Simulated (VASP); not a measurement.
Crystal: Al4VN5.

```
N Al V
1.0
     1.89512    1.89512    3.79024
    -1.89512   -1.89512    3.79024
     5.68536   -3.79024    1.89512
N Al V
10 8 2
Direct
  0.95521 0.73849 0.59490
  0.85637 0.25712 0.80333
  0.34064 0.75449 0.80207
  0.74670 0.74261 0.00010
  0.15239 0.75178 0.19372
  0.05118 0.25698 0.40453
  0.55649 0.75094 0.39621
  0.45703 0.24858 0.59666
  0.25424 0.24708 0.00431
  0.65163 0.25315 0.20293
  0.09534 0.50265 0.79902
  0.99800 0.00026 0.99696
  0.40439 0.00474 0.19949
  0.30381 0.49240 0.39897
  0.79778 0.99781 0.39985
  0.70801 0.49046 0.60308
  0.50121 0.50334 0.00094
  0.89237 0.50183 0.19888
  0.19751 0.99668 0.59942
  0.59340 0.99841 0.79721
```

| Property | Result |
| --- | --- |
| Program | VASP 6.6.1 |
| Task | relaxation of cell and atoms |
| Functional | PBE |
| Potentials or basis | VASP PAW PBE potentials, release 64 (N, Al, V_sv) |
| Cutoff | 600 eV |
| k mesh | 3 × 3 × 2, shifted |
| Occupations | gaussian, width 0.1 eV |
| Spin | no spin polarisation |

At the start: pressure 94.6 GPa; volume 6.81 Å³/atom.

Question: Where does the relaxation end?

Answer: Over 32 steps the energy falls by 465.3 meV/atom and the volume is 8.54 Å³/atom (+25.5 %); space group P1 (No. 1, to 0.1 Å) before, P-1 (No. 2, to 0.1 Å).

Step by step:
```tsv
step	energy change (eV)	largest force (eV/Å)	pressure (GPa)	volume (Å³)
1	0.0000	3.7054	94.60	136.13
2	1.6767	1.1584	-43.00	231.61
3	-9.0845	0.7107	-4.24	173.50
4	-9.1211	0.7489	-1.23	171.42
5	-9.1242	0.7642	-0.05	170.65
6	-9.2280	0.4813	-0.53	170.95
7	-9.2289	0.4568	-0.55	170.98
8	-9.2541	0.1598	0.42	170.40
9	-9.2544	0.1526	0.55	170.33
10	-9.2590	0.0711	-0.28	170.87
11	-9.2590	0.0696	-0.22	170.83
12	-9.2600	0.0956	0.06	170.65
13	-9.2602	0.1129	0.23	170.55
14	-9.2610	0.1406	0.22	170.55
15	-9.2639	0.2212	0.23	170.56
16	-9.2707	0.3140	0.24	170.57
17	-9.2714	0.3953	0.37	170.59
18	-9.2745	0.2987	0.29	170.58
19	-9.2748	0.3252	0.30	170.58
20	-9.2750	0.3276	0.28	170.59
21	-9.2757	0.3339	0.29	170.60
22	-9.2762	0.3470	0.28	170.63
23	-9.2771	0.3370	0.29	170.64
24	-9.2799	0.3081	0.22	170.67
25	-9.2848	0.2506	0.10	170.74
26	-9.2925	0.1937	-0.11	170.87
27	-9.2991	0.1349	-0.51	171.14
28	-9.3014	0.1038	-0.26	170.98
29	-9.3039	0.0787	0.39	170.57
30	-9.3049	0.0512	0.17	170.70
31	-9.3054	0.0416	-0.10	170.86
32	-9.3056	0.0227	-0.03	170.82
```

Final structure:
```xyz
20
Lattice="2.0330 2.0049 4.0505 -2.0599 -2.0803 4.1015 6.1465 -4.1175 2.0557" Properties=species:S:1:pos:R:3 pbc="T T T"
N     4.0601   -2.0463    8.0787
N     6.1420   -2.1836    6.1923
N     4.1271   -4.1580    6.0926
N    -0.0029   -0.0527    6.1407
N    -0.0037   -2.0736    4.1019
N     2.0294   -2.0618    2.0233
N     2.0187   -2.0782    6.1321
N     4.0431   -2.0773    4.1285
N     0.0071   -0.0359    2.0312
N     2.0320   -0.0392    4.0611
Al    4.1310   -4.1371    4.1025
Al   -2.0274   -2.0825    4.1190
Al   -0.0151   -2.0955    6.1322
Al    2.0330   -2.0667    4.0839
Al    4.0549   -0.0323    4.0455
Al    4.0371   -2.0991    6.1178
Al   -0.0063   -0.0480    4.0787
Al    2.0307   -0.0534    6.1067
V     2.0903   -4.2729    6.0638
V     6.0791   -1.9634    4.1571
```

Caveat: the k points lie up to 0.47 Å⁻¹ apart in the final cell; the volume moved by over 15 % at a fixed basis, so the end points are rough; the run has no spin polarisation.

Run time: the PBE cell relaxation behind this (20 atoms in its input) took 51 min (wall time) on one MPI rank of AMD EPYC 7R13 (Zen 3). The command was `mpirun -np 1 vasp_std > vasp.out`. The host was shared with other jobs.
